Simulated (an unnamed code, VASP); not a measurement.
Zn: VASP beside the unnamed code

```xyz
2
Lattice="2.5487 0.0000 0.0000 -1.2744 2.2073 0.0000 0.0000 0.0000 4.8626" Properties=species:S:1:pos:R:3 pbc="T T T"
Zn    0.0000    1.4715    1.2156
Zn    1.2744    0.7358    3.6469
```

Alike in both runs: functional LDA; k mesh 15 × 15 × 8; occupations gaussian, width 0.1 eV; no spin polarisation.

The unnamed code relaxed the structure, and its values are those at the end. VASP's run is a single point on that final structure, the one shown.

|  | VASP | unnamed code |
| --- | --- | --- |
| version | VASP 6.6.1 | unnamed code |
| potentials or method | VASP PAW LDA potentials, release 64 (Zn), cutoff 520 eV | scalar-relativistic, plane waves, PAW |
| valence electrons in the cell | 24 | 24 |

The unnamed code gave:

- gap on the k mesh at the Fermi level (eV): none
- pressure (GPa): 0.0

**Question.** What did VASP give for the same quantities?

**Answer.** gap on the k mesh at the Fermi level (eV): none; pressure (GPa): 0.8.

LDA's correlation is that of Perdew and Zunger in VASP and of Perdew and Wang (1992) in the unnamed code. A gap of «none» marks a metal or a gap that the smearing closes.

Time and hardware:

|  | VASP | unnamed code |
| --- | --- | --- |
| wall time | not given | 11 s |
| run on | 1 core | 4 threads |
| processor | Intel Xeon 6975P-C (Granite Rapids) | Arm Neoverse V1 |
| launch command | `mpirun -np 1 vasp_std > vasp.out` | `dft run input.yaml --threads 4 --pin off --max-ram 10240MiB --backend cpu --events-out ev --progress --plain --runs-dir out` |

Each time is that of a single run on a host shared with other jobs, which can slow it. The unnamed code's time covers its whole relaxation, of 6 steps. The unnamed code was a development build.
